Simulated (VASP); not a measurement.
A run of VASP 6.6.1 is set up as follows.

File INCAR:

```
  PREC = Accurate
  ENCUT = 620
  EDIFF = 1E-6
  ISMEAR = 0
  SIGMA = 0.2
  LREAL = False
  LASPH = True
  NELM = 300
  ALGO = All
  ISIF = 2
  LWAVE = False
  LCHARG = False
  GGA = PE
  NBANDS = 44
  GGA_COMPAT = False
  ISEARCH = 1
  KPAR = 4
```

File KPOINTS:

```
regular mesh
0
Gamma
  4 4 3
```

File POSCAR:

```
ZrGe2Pd3
1.0
    5.3914056297      0.0000000035      0.0000000000
   -2.6957028178      4.6690942357      0.0000000000
    0.0000000000      0.0000000000      7.6523021719
Zr Ge Pd
1 2 3
Direct
    0.0000000000      0.0000000000      0.5000000000
    0.0000000000      0.0000000000      0.1532442811
    0.0000000000      0.0000000000      0.8467557189
    0.5000000000      0.0000000000      0.5000000000
    0.0000000000      0.5000000000      0.5000000000
    0.5000000000      0.5000000000      0.5000000000
```

Potentials or basis: VASP PAW PBE potentials, release 64 (Zr_sv, Ge_d, Pd).

Command:

```bash
$ cat potpaw_PBE.64/Zr_sv/POTCAR potpaw_PBE.64/Ge_d/POTCAR potpaw_PBE.64/Pd/POTCAR > POTCAR
$ mpirun -np 4 vasp_std > vasp.out
```

(1) Predict the pressure.

(2) What does it give for the band gap on the k mesh?

(3) Estimate the largest force.

## Answers

(1) 0.0 GPa.

(2) zero (bands 35 and 36 overlap by 0.43 eV).

(3) 0.036 eV/Å.

Time and hardware: the PBE single point behind this (6 atoms in its input) needed 67 s of wall time on 4 MPI ranks of AMD EPYC 7R13 (Zen 3). The host was shared with other jobs, which can slow a run.
